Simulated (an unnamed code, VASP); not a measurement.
## Two plane-wave programs on SrTe

```xyz
2
Lattice="0.0000 3.6602 3.6602 3.6602 0.0000 3.6602 3.6602 3.6602 0.0000" Properties=species:S:1:pos:R:3 pbc="T T T"
Sr    0.0000    0.0000    0.0000
Te    1.8301    1.8301    1.8301
```

Alike in both runs: task single point; functional PBE; k mesh 4 × 4 × 4; occupations gaussian, width 0.1 eV; no spin polarisation.

|  | VASP | unnamed code |
| --- | --- | --- |
| version | VASP 6.6.1 | unnamed code |
| potentials or method | VASP PAW PBE potentials, release 64 (Sr_sv, Te), cutoff 500 eV | scalar-relativistic, plane waves, PAW |
| valence electrons in the cell | 16 | 26 |

The unnamed code gave:

```
gap on the k mesh at the Fermi level (eV) : 2.88
least direct gap on the mesh (eV)         : 3.06
pressure (GPa)                            : 1.5
```

Question: Which values does VASP return?

Answer: gap on the k mesh at the Fermi level (eV): 2.88; least direct gap on the mesh (eV): 3.07; pressure (GPa): 1.5.

VASP's potentials hold 16 valence electrons a cell and the unnamed code's 26, so a difference there can come from the potentials and not from the codes.

Neither program's run includes spin-orbit coupling.

Run times:

|  | VASP | unnamed code |
| --- | --- | --- |
| wall time | not given | 1 s |
| run on | 1 core | 2 threads |
| processor | Intel Xeon 8259CL | Arm Neoverse V1 |
| launch command | `mpirun -np 1 vasp_std > vasp.out` | `dft run input.yaml --threads 2 --pin off --max-ram 5120MiB --backend cpu --events-out ev --progress --plain --runs-dir out` |

Each time is that of a single run on a shared host, so it is rough. A run may also have computed things that aren't shown. The unnamed code was a development build. These times show the scale of the cost.
